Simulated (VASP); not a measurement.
# Fe (P6_3/mmc) in VASP: a series of runs

Fe is run at these levels: PBE; tasks: single point.

All numbers are computed with VASP 6.6.1; they aren't measurements. Logs are shortened: lines on timing, memory, paths and dates and some standing lists are left out, and cuts for length are marked.

**1. The cell of the first run**

It takes space group P6_3/mmc (No. 194, hexagonal). The conventional cell has a = 2.394 Å, b = 2.394 Å, c = 3.786 Å, α = 90.00°, β = 90.00°, γ = 120.00°. Within 3.1 Å of Fe (site symmetry -6m2) lie 12 Fe at 2.34 to 2.39 Å.

This isn't the form of Fe at room conditions, which is bcc.

**2. Single point, PBE (9.40 Å³/atom)**

INCAR reads:

```
PREC = Accurate
ENCUT = 690
EDIFF = 1E-6
ISMEAR = -1
SIGMA = 0.1
LREAL = False
LASPH = True
NELM = 120
ALGO = Normal
ISIF = 2
LWAVE = False
LCHARG = False
GGA = PE
NBANDS = 23
GGA_COMPAT = False
```

KPOINTS reads:

```
Automatic mesh
0
Gamma
  24 24 13
```

POSCAR reads:

```
Fe
1.0
    2.3940765016      0.0000000000      0.0000000000
   -1.1970382508      2.0733310690      0.0000000000
    0.0000000000      0.0000000000      3.7858757493
Fe
2
Direct
    0.3333333333      0.6666666667      0.2500000000
    0.6666666667      0.3333333333      0.7500000000
```

Potentials or basis: VASP PAW PBE potentials, release 64 (Fe_sv).

Run with:

```bash
cat potpaw_PBE.64/Fe_sv/POTCAR > POTCAR
mpirun -np 1 vasp_std > vasp.out
```

OUTCAR:

```text
PREC = Accurate
   ENCUT = 690
   EDIFF = 1E-6
   ISMEAR = -1
   LREAL = False
   LASPH = True
   NELM = 120
   ISIF = 2
   GGA = PE

 ion  position               nearest neighbor table
   1  0.333  0.667  0.250-   2 2.34   2 2.34   2 2.34   2 2.34   2 2.34   2 2.34
   2  0.667  0.333  0.750-   1 2.34   1 2.34   1 2.34   1 2.34   1 2.34   1 2.34

  LATTYP: Found a hexagonal cell.
 ALAT       =     2.3940765016
 C/A-ratio  =     1.5813512003

  Lattice vectors:

 A1 = (   2.3940765016,   0.0000000000,   0.0000000000)
 A2 = (  -1.1970382508,   2.0733310690,   0.0000000000)
 A3 = (   0.0000000000,   0.0000000000,   3.7858757493)

Analysis of symmetry for initial positions (statically):
=====================================================================
 Subroutine PRICEL returns:
 Original cell was already a primitive cell.

 Routine SETGRP: Setting up the symmetry group for a
 hexagonal supercell.

 Subroutine GETGRP returns: Found 24 space group operations
 (whereof 12 operations were pure point group operations)
 out of a pool of 24 trial point group operations.

The static configuration has the point symmetry D_3d.
 The point group associated with its full space group is D_6h.

Analysis of symmetry for dynamics (positions and initial velocities):
=====================================================================
 Subroutine PRICEL returns:
 Original cell was already a primitive cell.

 Routine SETGRP: Setting up the symmetry group for a
 hexagonal supercell.

 Subroutine GETGRP returns: Found 24 space group operations
 (whereof 12 operations were pure point group operations)
 out of a pool of 24 trial point group operations.

The dynamic configuration has the point symmetry D_3d.
 The point group associated with its full space group is D_6h.

 Subroutine INISYM returns: Found 24 space group operations
 (whereof 12 operations are pure point group operations),
 and found     1 'primitive' translations

----------------------------------------------------------------------------------------

                                     Primitive cell

  volume of cell :      18.7920

  direct lattice vectors                    reciprocal lattice vectors
     2.394076502  0.000000000  0.000000000     0.417697596  0.241157820  0.000000000
    -1.197038251  2.073331069  0.000000000     0.000000000  0.482315639  0.000000000
     0.000000000  0.000000000  3.785875749     0.000000000  0.000000000  0.264139678

  length of vectors
     2.394076502  2.394076502  3.785875749     0.482315639  0.482315639  0.264139678

  position of ions in fractional coordinates (direct lattice)
     0.333333333  0.666666667  0.250000000
     0.666666667  0.333333333  0.750000000

  ion indices of the primitive-cell ions
   primitive index   ion index
                 1           1
                 2           2

----------------------------------------------------------------------------------------

 KPOINTS: Automatic mesh

Automatic generation of k-mesh.
 Grid dimensions read from file:
 generate k-points for:   24   24   13

 Generating k-lattice:

  Cartesian coordinates                     Fractional coordinates (reciprocal lattice)
     0.017404067  0.010048242  0.000000000     0.041666667  0.000000000  0.000000000
     0.000000000  0.020096485  0.000000000     0.000000000  0.041666667  0.000000000
     0.000000000  0.000000000  0.020318437     0.000000000  0.000000000  0.076923077

  Length of vectors
     0.020096485  0.020096485  0.020318437

  Shift w.r.t. Gamma in fractional coordinates (k-lattice)
     0.000000000  0.000000000  0.000000000

 Subroutine IBZKPT returns following result:
 ===========================================

 Found    427 irreducible k-points:

 Following reciprocal coordinates:
            Coordinates               Weight
  0.000000  0.000000  0.000000      1.000000
  0.041667 -0.000000  0.000000      6.000000
  0.083333 -0.000000  0.000000      6.000000
  0.125000 -0.000000  0.000000      6.000000
  0.166667 -0.000000  0.000000      6.000000
  0.208333 -0.000000  0.000000      6.000000
[... 16 lines left out ...]
  0.416667  0.041667  0.000000     12.000000
  0.458333  0.041667  0.000000     12.000000
 [... further k-points ...]
   k-points           NKPTS =    427   k-points in BZ     NKDIM =    427   number of bands    NBANDS=     23
   number of dos      NEDOS =    301   number of ions     NIONS =      2
   total plane-waves  NPLWV =  18432
   dimension x,y,z NGX =    24 NGY =   24 NGZ =   32
   dimension x,y,z NGXF=    48 NGYF=   48 NGZF=   64
   ions per type =               2
   NGX,Y,Z   is equivalent  to a cutoff of  16.67, 16.67, 14.05 a.u.
   NGXF,Y,Z  is equivalent  to a cutoff of  33.33, 33.33, 28.10 a.u.
 SYSTEM =  unknown system
   PREC   = accura    normal or accurate (medium, high low for compatibility)
   ISTART =      0    job   : 0-new  1-cont  2-samecut
   ICHARG =      2    charge: 1-file 2-atom 10-const
   ISPIN  =      1    spin polarized calculation?
   LNONCOLLINEAR =      F non collinear calculations
   LSORBIT =      F    spin-orbit coupling
   LASPH  =      T    aspherical Exc in radial PAW
   ENCUT  =  690.0 eV  50.71 Ry    7.12 a.u.   5.13  5.13  8.11*2*pi/ulx,y,z
   NELM   =    120;   NELMIN=  2; NELMDL= -5     # of ELM steps
   EDIFF  = 0.1E-05   stopping-criterion for ELM
   LREAL  =      F    real-space projection
   EDIFFG = 0.1E-04   stopping-criterion for IOM
   NSW    =      0    number of steps for IOM
   IBRION =     -1    ionic relax: 0-MD 1-quasi-New 2-CG
   NFREE  =      0    steps in history (QN), initial steepest desc. (CG)
   ISIF   =      2    stress and relaxation
   ISYM   =      2    0-nonsym 1-usesym 2-fastsym
   POTIM  = 0.5000    time-step for ionic-motion
   TEBEG  =    0.0;   TEEND  =   0.0 temperature during run
   PSTRESS=    0.0 pullay stress
   NELECT =      32.0000    total number of electrons
   NUPDOWN=      -1.0000    fix difference up-down
   EMIN   =  10.00;   EMAX   =-10.00  energy-range for DOS
   EFERMI =   0.00;   METHOD = LEGACY
   ISMEAR =    -1;   SIGMA  =   0.10  broadening in eV -4-tet -1-fermi 0-gaus
   EFERMI_NEDOS =   21; number of points for ismear=-14 and -15
   IALGO  =     38    algorithm
   IMIX   =      4    mixing-type and parameters
     AMIX     =   0.40;   BMIX     =  1.00
     AMIX_MAG =   1.60;   BMIX_MAG =  1.00
  volume/ion in A,a.u.               =       9.40        63.41
  Fermi-wavevector in a.u.,A,eV,Ry     =   1.954942  3.694304 51.998706  3.821797
  Thomas-Fermi vector in A             =   2.981404
   LORBIT       =      0    0 simple, 1 ext, 2 COOP (PROOUT), +10 PAW based schemes
   GGA     = PE    functional components
   LHFCALC =     F    Hartree Fock is set to
   AEXX    =    0.0000 exact exchange contribution
   IVDW    =     0    specifies the selected vdW correction
   LEPSILON=     F    determine dielectric tensor
   LRPA    =     F    only Hartree local field effects (RPA)
 non-spin polarized calculation
  energy-cutoff  :      690.00
  volume of cell :       18.79
 maximum number of plane-waves:       787
 NGX is ok and might be reduce to    24

 number of electron      32.0000028 magnetization

 Free energy of the ion-electron system (eV)
  ---------------------------------------------------
  ext. energy  EPLUGINS =         0.00000000
  ---------------------------------------------------
  free energy    TOTEN  =       -16.48125860 eV

  energy without entropy =      -16.40627274  energy(sigma->0) =      -16.44376567

 E-fermi :  15.4546     XC(G=0): -14.9733

 val. band max:       15.4536348949   @ k =   0.1667   0.0417   0.3846
 cond. band min:      15.4545992201   @ k =   0.0833   0.0417   0.3846
 fundamental gap:      0.0009643252
 Fermi energy:        15.4545844976

 k-point     1 :       0.0000    0.0000    0.0000
  band No.  band energies     occupation
      1     -71.9435      2.00000
      2     -71.7558      2.00000
      3     -38.3689      2.00000
      4     -37.6563      2.00000
      5     -37.6563      2.00000
      6     -37.5316      2.00000
[... 15 lines left out ...]
     22      37.4308      0.00000
     23      41.2661      0.00000

 k-point     2 :       0.0417   -0.0000    0.0000
  band No.  band energies     occupation
      1     -71.9411      2.00000
      2     -71.7549      2.00000
      3     -38.3642      2.00000
      4     -37.6654      2.00000
      5     -37.6594      2.00000
      6     -37.5414      2.00000
[... 15 lines left out ...]
     22      37.2707      0.00000
     23      40.6550      0.00000

 k-point     3 :       0.0833   -0.0000    0.0000
  band No.  band energies     occupation
      1     -71.9342      2.00000
      2     -71.7522      2.00000
      3     -38.3506      2.00000
      4     -37.6929      2.00000
      5     -37.6687      2.00000
      6     -37.5697      2.00000
[... 15 lines left out ...]
     22      36.6566      0.00000
     23      39.5360      0.00000

 k-point     4 :       0.1250   -0.0000    0.0000
  band No.  band energies     occupation
      1     -71.9230      2.00000
      2     -71.7480      2.00000
      3     -38.3284      2.00000
      4     -37.7365      2.00000
      5     -37.6830      2.00000
      6     -37.6145      2.00000
[... 15 lines left out ...]
     22      35.4148      0.00000
     23      38.8197      0.00000

 k-point     5 :       0.1667   -0.0000    0.0000
  band No.  band energies     occupation
      1     -71.9083      2.00000
      2     -71.7428      2.00000
      3     -38.2985      2.00000
      4     -37.7938      2.00000
      5     -37.7015      2.00000
      6     -37.6724      2.00000
[... 434 lines left out ...]
 k-point    22 :       0.3750    0.0417    0.0000
  band No.  band energies     occupation
      1     -71.8038      2.00000
      2     -71.7211      2.00000
      3     -38.1547      2.00000
      4     -38.0589      2.00000
      5     -38.0158      2.00000
      6     -37.8143      2.00000
[... 15 lines left out ...]
     22      27.5722      0.00000
     23      32.0730      0.00000

 k-point    23 :       0.4167    0.0417    0.0000
  band No.  band energies     occupation
      1     -71.7908      2.00000
      2     -71.7215      2.00000
      3     -38.1911      2.00000
      4     -38.0479      2.00000
      5     -38.0232      2.00000
      6     -37.8257      2.00000
[... 15 lines left out ...]
     22      27.8849      0.00000
     23      31.6079      0.00000

 k-point    24 :       0.4583    0.0417    0.0000
  band No.  band energies     occupation
      1     -71.7835      2.00000
      2     -71.7223      2.00000
      3     -38.2101      2.00000
      4     -38.0645      2.00000
      5     -38.0021      2.00000
      6     -37.8315      2.00000
[... 15 lines left out ...]
     22      28.1792      0.00000
     23      30.6976      0.00000

 [... further k-points ...]

------------------------ aborting loop because EDIFF is reached ----------------------------------------

  FORCE on cell =-STRESS in cart. coord.  units (eV):
  Direction    XX          YY          ZZ          XY          YZ          ZX
  --------------------------------------------------------------------------------------
  -------------------------------------------------------------------------------------
  Total        3.1286925      3.1286925      3.2724573      0.0000000      0.0000000      0.0000000
  in kB      266.7475448    266.7475448    279.0047074      0.0000000      0.0000000      0.0000000
  external PRESSURE =     270.8332656 kB  Pullay stress =       0.0000000 kB

 VOLUME and BASIS-vectors are now :
 -----------------------------------------------------------------------------
  energy-cutoff  :      690.00
  volume of cell :       18.79
      direct lattice vectors                 reciprocal lattice vectors
     2.394076502  0.000000000  0.000000000     0.417697596  0.241157820  0.000000000
    -1.197038251  2.073331069  0.000000000     0.000000000  0.482315639  0.000000000
     0.000000000  0.000000000  3.785875749     0.000000000  0.000000000  0.264139678

 POSITION                                       TOTAL-FORCE (eV/Angst)
 -----------------------------------------------------------------------------------
     -0.00000      1.38222      0.94647         0.000000     -0.000000      0.000000
      1.19704      0.69111      2.83941        -0.000000      0.000000      0.000000
 -----------------------------------------------------------------------------------
    total drift:                               -0.000000      0.000000     -0.000000

  FREE ENERGIE OF THE ION-ELECTRON SYSTEM (eV)
  ---------------------------------------------------
  free  energy   TOTEN  =       -16.4812585977 eV

  energy  without entropy=      -16.4062727402  energy(sigma->0) =      -16.44376567
```

Run time: 2.6 min. Hardware: 1 thread of Intel Xeon Platinum 8259CL at 2.50GHz (Skylake/Cascade Lake), shared host; peak memory 0.32 GiB.

What came out:

```yaml
Free_energy: -16.4813 eV
Pressure: 27.1 GPa
Band_gap_on_the_k_mesh: zero (bands 16 and 17 overlap by 2.14 eV)
```

Levels at points of the mesh, in eV from the Fermi level:
```
           k point  band 13  band 14  band 15  band 16  band 17  band 18  band 19  band 20
(0.00, 0.00, 0.00)    -1.72    -1.34    -1.34    -0.95    -0.95     0.47     0.81     0.81
(0.50, 0.00, 0.00)    -2.21    -1.72    -1.19     0.94     1.20     1.24     2.96     5.29
```

Caveat: the cell stands under pressure; the run has no spin polarisation. Spin polarisation is off, so any magnetic state and its effect on volume and gap are missing.

(Part 1 of 2 ends here.)
